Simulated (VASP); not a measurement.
# GaP (gw) (Imm2) in VASP: single point with PBEsol

Aim: the single point of GaP (gw) with PBEsol.

All numbers are computed with VASP 6.6.1; they aren't measurements. Logs are shortened: lines on timing, memory, paths and dates and some standing lists are left out, and cuts for length are marked.

### 1 The cell of the first run

It takes space group Imm2 (No. 44, orthorhombic). The conventional cell has a = 3.845 Å, b = 3.884 Å, c = 5.415 Å, α = 90.00°, β = 90.00°, γ = 90.00°. Within 3.1 Å of Ga (site symmetry mm2) lie 4 P at 2.36 Å. Within 3.1 Å of P (site symmetry mm2) lie 4 Ga at 2.36 Å.

### 2 Single point, PBEsol

INCAR

```
SYSTEM = GaP
  PREC = Accurate
  ENCUT = 500
  EDIFF = 1E-6
  ISMEAR = 0
  SIGMA = 0.01
  LREAL = .FALSE.
  LASPH = .TRUE.
  NELM = 120
  ALGO = Normal
  ISIF = 2
  LWAVE = .FALSE.
  LCHARG = .FALSE.
  GGA = PS
  NBANDS = 16
  GGA_COMPAT = .FALSE.
```

KPOINTS

```
Automatic mesh
0
G
  4 4 4
  0 0 0
```

POSCAR

```
GaP
1.0
    0.0137975429      2.7328339728      2.7074623477
    2.7328339728      0.0137975429      2.7074623477
    2.7466315157      2.7466315157      0.0000000000
Ga P
1 1
Direct
    0.0007247021      0.0007247021     -0.0007247021
    0.2492752979      0.2492752979      0.2507247021
```

Potentials or basis: VASP PAW PBE potentials, release 64 (Ga_d, P).

On the command line:

```bash
> cat potpaw_PBE.64/Ga_d/POTCAR potpaw_PBE.64/P/POTCAR > POTCAR
> mpirun -np 1 vasp_std > vasp.out
```

OUTCAR:

```text
SYSTEM = GaP
   PREC = Accurate
   ENCUT = 500
   EDIFF = 1E-6
   ISMEAR = 0
   LREAL = .FALSE.
   LASPH = .TRUE.
   NELM = 120
   ISIF = 2
   GGA = PS

 ion  position               nearest neighbor table
   1  0.001  0.001  0.999-   2 2.36   2 2.36   2 2.36   2 2.36
   2  0.249  0.249  0.251-   1 2.36   1 2.36   1 2.36   1 2.36

  LATTYP: Found a body centered orthorhombic cell.
 ALAT       =     3.8452981958
 B/A-ratio  =     1.0101488474
 C/A-ratio  =     1.4081937004

  Lattice vectors:

 A1 = (   2.7328339728,   0.0137975429,  -2.7074623477)
 A2 = (  -2.7328339728,  -0.0137975429,  -2.7074623477)
 A3 = (   0.0137975429,   2.7328339728,   2.7074623477)

Analysis of symmetry for initial positions (statically):
=====================================================================
 Subroutine PRICEL returns:
 Original cell was already a primitive cell.

 Routine SETGRP: Setting up the symmetry group for a
 body centered orthorhombic supercell.

 Subroutine GETGRP returns: Found  4 space group operations
 (whereof  4 operations were pure point group operations)
 out of a pool of  8 trial point group operations.

The static configuration has the point symmetry C_2v.

Analysis of symmetry for dynamics (positions and initial velocities):
=====================================================================
 Subroutine PRICEL returns:
 Original cell was already a primitive cell.

 Routine SETGRP: Setting up the symmetry group for a
 body centered orthorhombic supercell.

 Subroutine GETGRP returns: Found  4 space group operations
 (whereof  4 operations were pure point group operations)
 out of a pool of  8 trial point group operations.

The dynamic configuration has the point symmetry C_2v.

 Subroutine INISYM returns: Found  4 space group operations
 (whereof  4 operations are pure point group operations),
 and found     1 'primitive' translations

----------------------------------------------------------------------------------------

                                     Primitive cell

  volume of cell :      40.4397

  direct lattice vectors                    reciprocal lattice vectors
     0.013797543  2.732833973  2.707462348    -0.183888673  0.183888673  0.184674775
     2.732833973  0.013797543  2.707462348     0.183888673 -0.183888673  0.184674775
     2.746631516  2.746631516  0.000000000     0.182041165  0.182041165 -0.184674775

  length of vectors
     3.846936997  3.846936997  3.884323540     0.318959026  0.318959026  0.316832359

  position of ions in fractional coordinates (direct lattice)
     0.000724702  0.000724702  0.999275298
     0.249275298  0.249275298  0.250724702

  ion indices of the primitive-cell ions
   primitive index   ion index
                 1           1
                 2           2

----------------------------------------------------------------------------------------

 KPOINTS: Automatic mesh

Automatic generation of k-mesh.
 Grid dimensions read from file:
 generate k-points for:    4    4    4

 Generating k-lattice:

  Cartesian coordinates                     Fractional coordinates (reciprocal lattice)
    -0.045972168  0.045972168  0.046168694     0.250000000  0.000000000  0.000000000
     0.045972168 -0.045972168  0.046168694     0.000000000  0.250000000  0.000000000
     0.045510291  0.045510291 -0.046168694     0.000000000  0.000000000  0.250000000

  Length of vectors
     0.079739757  0.079739757  0.079208090

  Shift w.r.t. Gamma in fractional coordinates (k-lattice)
     0.000000000  0.000000000  0.000000000

 Subroutine IBZKPT returns following result:
 ===========================================

 Found     18 irreducible k-points:

 Following reciprocal coordinates:
            Coordinates               Weight
  0.000000  0.000000  0.000000      1.000000
  0.250000  0.000000  0.000000      4.000000
  0.500000  0.000000  0.000000      2.000000
  0.250000  0.250000  0.000000      2.000000
  0.500000  0.250000  0.000000      4.000000
 -0.250000  0.250000  0.000000      2.000000
[... 10 lines left out ...]
  0.250000  0.250000  0.500000      2.000000
 -0.250000  0.250000  0.500000      2.000000
   k-points           NKPTS =     18   k-points in BZ     NKDIM =     18   number of bands    NBANDS=     16
   number of dos      NEDOS =    301   number of ions     NIONS =      2
   total plane-waves  NPLWV =  21952
   dimension x,y,z NGX =    28 NGY =   28 NGZ =   28
   dimension x,y,z NGXF=    56 NGYF=   56 NGZF=   56
   ions per type =               1   1
   NGX,Y,Z   is equivalent  to a cutoff of  12.10, 12.10, 11.98 a.u.
   NGXF,Y,Z  is equivalent  to a cutoff of  24.20, 24.20, 23.97 a.u.
 SYSTEM =  GaP
   PREC   = accura    normal or accurate (medium, high low for compatibility)
   ISTART =      0    job   : 0-new  1-cont  2-samecut
   ICHARG =      2    charge: 1-file 2-atom 10-const
   ISPIN  =      1    spin polarized calculation?
   LNONCOLLINEAR =      F non collinear calculations
   LSORBIT =      F    spin-orbit coupling
   LASPH  =      T    aspherical Exc in radial PAW
   ENCUT  =  500.0 eV  36.75 Ry    6.06 a.u.   7.01  7.01  7.08*2*pi/ulx,y,z
   NELM   =    120;   NELMIN=  2; NELMDL= -5     # of ELM steps
   EDIFF  = 0.1E-05   stopping-criterion for ELM
   LREAL  =      F    real-space projection
   EDIFFG = 0.1E-04   stopping-criterion for IOM
   NSW    =      0    number of steps for IOM
   IBRION =     -1    ionic relax: 0-MD 1-quasi-New 2-CG
   NFREE  =      0    steps in history (QN), initial steepest desc. (CG)
   ISIF   =      2    stress and relaxation
   ISYM   =      2    0-nonsym 1-usesym 2-fastsym
   POTIM  = 0.5000    time-step for ionic-motion
   TEBEG  =    0.0;   TEEND  =   0.0 temperature during run
   PSTRESS=    0.0 pullay stress
   NELECT =      18.0000    total number of electrons
   NUPDOWN=      -1.0000    fix difference up-down
   EMIN   =  10.00;   EMAX   =-10.00  energy-range for DOS
   EFERMI =   0.00;   METHOD = LEGACY
   ISMEAR =     0;   SIGMA  =   0.01  broadening in eV -4-tet -1-fermi 0-gaus
   EFERMI_NEDOS =   21; number of points for ismear=-14 and -15
   IALGO  =     38    algorithm
   IMIX   =      4    mixing-type and parameters
     AMIX     =   0.40;   BMIX     =  1.00
     AMIX_MAG =   1.60;   BMIX_MAG =  1.00
  volume/ion in A,a.u.               =      20.22       136.45
  Fermi-wavevector in a.u.,A,eV,Ry     =   1.249961  2.362083 21.257769  1.562402
  Thomas-Fermi vector in A             =   2.383977
   LORBIT       =      0    0 simple, 1 ext, 2 COOP (PROOUT), +10 PAW based schemes
   GGA     = PS    functional components
   LHFCALC =     F    Hartree Fock is set to
   AEXX    =    0.0000 exact exchange contribution
   IVDW    =     0    specifies the selected vdW correction
   LEPSILON=     F    determine dielectric tensor
   LRPA    =     F    only Hartree local field effects (RPA)
 non-spin polarized calculation
 Gauss-broadening in eV      SIGMA  =   0.01
  energy-cutoff  :      500.00
  volume of cell :       40.44
 maximum number of plane-waves:      1040
   NGX = 13   NGY = 13   NGZ = 15

 number of electron      18.0000014 magnetization

 Free energy of the ion-electron system (eV)
  ---------------------------------------------------
  ext. energy  EPLUGINS =         0.00000000
  ---------------------------------------------------
  free energy    TOTEN  =        -9.77109779 eV

  energy without entropy =       -9.77109779  energy(sigma->0) =       -9.77109779

 E-fermi :   4.7884     XC(G=0): -10.0069

 val. band max:        4.6615502898   @ k =   0.0000   0.0000   0.0000
 cond. band min:       6.0363740579   @ k =   0.5000   0.5000   0.0000
 fundamental gap:      1.3748237681
 Fermi energy:         4.7884237046

 k-point     1 :       0.0000    0.0000    0.0000
  band No.  band energies     occupation
      1      -9.9654      2.00000
      2      -9.9650      2.00000
      3      -9.9624      2.00000
      4      -9.8655      2.00000
      5      -9.8642      2.00000
      6      -7.9139      2.00000
[... 8 lines left out ...]
     15      14.2908      0.00000
     16      14.4588      0.00000

 k-point     2 :       0.2500    0.0000    0.0000
  band No.  band energies     occupation
      1     -10.0085      2.00000
      2      -9.9499      2.00000
      3      -9.9484      2.00000
      4      -9.8643      2.00000
      5      -9.8628      2.00000
      6      -7.1236      2.00000
[... 8 lines left out ...]
     15      13.5667      0.00000
     16      14.2970      0.00000

 k-point     3 :       0.5000    0.0000    0.0000
  band No.  band energies     occupation
      1     -10.0466      2.00000
      2      -9.9398      2.00000
      3      -9.9384      2.00000
      4      -9.8578      2.00000
      5      -9.8561      2.00000
      6      -5.7915      2.00000
[... 8 lines left out ...]
     15      16.2737      0.00000
     16      16.3232      0.00000

 k-point     4 :       0.2500    0.2500    0.0000
  band No.  band energies     occupation
      1     -10.0300      2.00000
      2      -9.9335      2.00000
      3      -9.9322      2.00000
      4      -9.8827      2.00000
      5      -9.8528      2.00000
      6      -6.8558      2.00000
[... 8 lines left out ...]
     15      15.2675      0.00000
     16      17.1749      0.00000
[... 210 lines left out ...]
 k-point    16 :       0.5000    0.0000    0.5000
  band No.  band energies     occupation
      1     -10.0809      2.00000
      2      -9.9008      2.00000
      3      -9.8984      2.00000
      4      -9.8980      2.00000
      5      -9.8435      2.00000
      6      -4.9081      2.00000
[... 8 lines left out ...]
     15      17.0345      0.00000
     16      17.5638      0.00000

 k-point    17 :       0.2500    0.2500    0.5000
  band No.  band energies     occupation
      1     -10.0378      2.00000
      2      -9.9345      2.00000
      3      -9.9318      2.00000
      4      -9.8653      2.00000
      5      -9.8644      2.00000
      6      -6.0381      2.00000
[... 8 lines left out ...]
     15      15.3671      0.00000
     16      17.6972      0.00000

 k-point    18 :      -0.2500    0.2500    0.5000
  band No.  band energies     occupation
      1     -10.0611      2.00000
      2      -9.9257      2.00000
      3      -9.9041      2.00000
      4      -9.8789      2.00000
      5      -9.8573      2.00000
      6      -4.8072      2.00000
[... 8 lines left out ...]
     15      16.3856      0.00000
     16      18.2378      0.00000

------------------------ aborting loop because EDIFF is reached ----------------------------------------

  FORCE on cell =-STRESS in cart. coord.  units (eV):
  Direction    XX          YY          ZZ          XY          YZ          ZX
  --------------------------------------------------------------------------------------
  -------------------------------------------------------------------------------------
  Total       -0.0912653     -0.0912653      0.0810115     -0.1648824      0.0000000      0.0000000
  in kB       -3.6158334     -3.6158334      3.2095905     -6.5324640      0.0000000      0.0000000
  external PRESSURE =      -1.3406921 kB  Pullay stress =       0.0000000 kB

 VOLUME and BASIS-vectors are now :
 -----------------------------------------------------------------------------
  energy-cutoff  :      500.00
  volume of cell :       40.44
      direct lattice vectors                 reciprocal lattice vectors
     0.013797543  2.732833973  2.707462348    -0.183888673  0.183888673  0.184674775
     2.732833973  0.013797543  2.707462348     0.183888673 -0.183888673  0.184674775
     2.746631516  2.746631516  0.000000000     0.182041165  0.182041165 -0.184674775

 POSITION                                       TOTAL-FORCE (eV/Angst)
 -----------------------------------------------------------------------------------
      2.74663      2.74663      0.00392        -0.000000     -0.000000     -0.006321
      1.37332      1.37332      1.34981         0.000000      0.000000      0.006321
 -----------------------------------------------------------------------------------
    total drift:                                0.000001      0.000001     -0.000247

  FREE ENERGIE OF THE ION-ELECTRON SYSTEM (eV)
  ---------------------------------------------------
  free  energy   TOTEN  =        -9.7710977870 eV

  energy  without entropy=       -9.7710977870  energy(sigma->0) =       -9.77109779
```

It took 18 s on 1 thread of Intel Xeon 8259CL, shared host; peak memory 0.15 GiB.

What came out:

```yaml
Free_energy: -9.7711 eV
Pressure: -0.1 GPa
Largest_force: 0.006 eV/Å
Band_gap_on_the_k_mesh: 1.37 eV, indirect (least direct gap 1.71 eV)
```

Forces in eV/Å, atoms in the order of the input:
```
Ga   0.000  0.000 -0.006
P    0.000  0.000  0.006
```

Caveat: the k points lie up to 0.50 Å⁻¹ apart; the PAW data sets were made with another functional, which shifts forces and pressure a little. A k mesh can miss the band edges.
